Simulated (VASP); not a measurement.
Set up this calculation in VASP 6.6.1, as the native input.

- Task: single point
- Functional: PBE
- Potentials or basis: VASP PAW PBE potentials, release 64 (Sc_sv)
- Cutoff: 520 eV
- k mesh: 10 × 10 × 10
- Occupations: fermi-dirac, width 0.03 eV
- Spin: no spin polarisation
- Dipole correction: no
- Further INCAR settings: ALGO = Normal; EDIFF = 1e-07; NBANDS = 18

The structure of Sc lies in POSCAR:

```
Sc
1.0
    0.0000000000      3.1970977868      3.1970977868
    3.1970977868      0.0000000000      3.1970977868
    3.1970977868      3.1970977868      0.0000000000
Sc
2
Direct
    0.0000000000      0.0000000000      0.0000000000
    0.2500000000      0.2500000000      0.2500000000
```

This isn't the form of Sc at room conditions, which is hcp.

One way to write it, as run:

INCAR

```
SYSTEM = Sc
  PREC = Accurate
  ENCUT = 520
  EDIFF = 1E-7
  ISMEAR = -1
  SIGMA = 0.03
  LREAL = .FALSE.
  LASPH = .TRUE.
  NELM = 80
  ALGO = Normal
  ISIF = 2
  LWAVE = .FALSE.
  LCHARG = .TRUE.
  GGA = PE
  LELF = .TRUE.
  LVHAR = .TRUE.
  NBANDS = 18
```

KPOINTS

```
regular mesh
0
G
  10 10 10
  0 0 0
```

Potentials or basis: VASP PAW PBE potentials, release 64 (Sc_sv).

Command:

```bash
$ cat potpaw_PBE.64/Sc_sv/POTCAR > POTCAR
$ mpirun -np 1 vasp_std > vasp.out
```

Results of the run:

```json
{
  "Pressure": "0.4 GPa",
  "Band gap on the k mesh": "zero (bands 11 and 12 overlap by 0.50 eV)"
}
```

It took 82 s on 1 thread of Intel Xeon 8259CL, with other jobs on the host, peak memory 0.22 GiB.
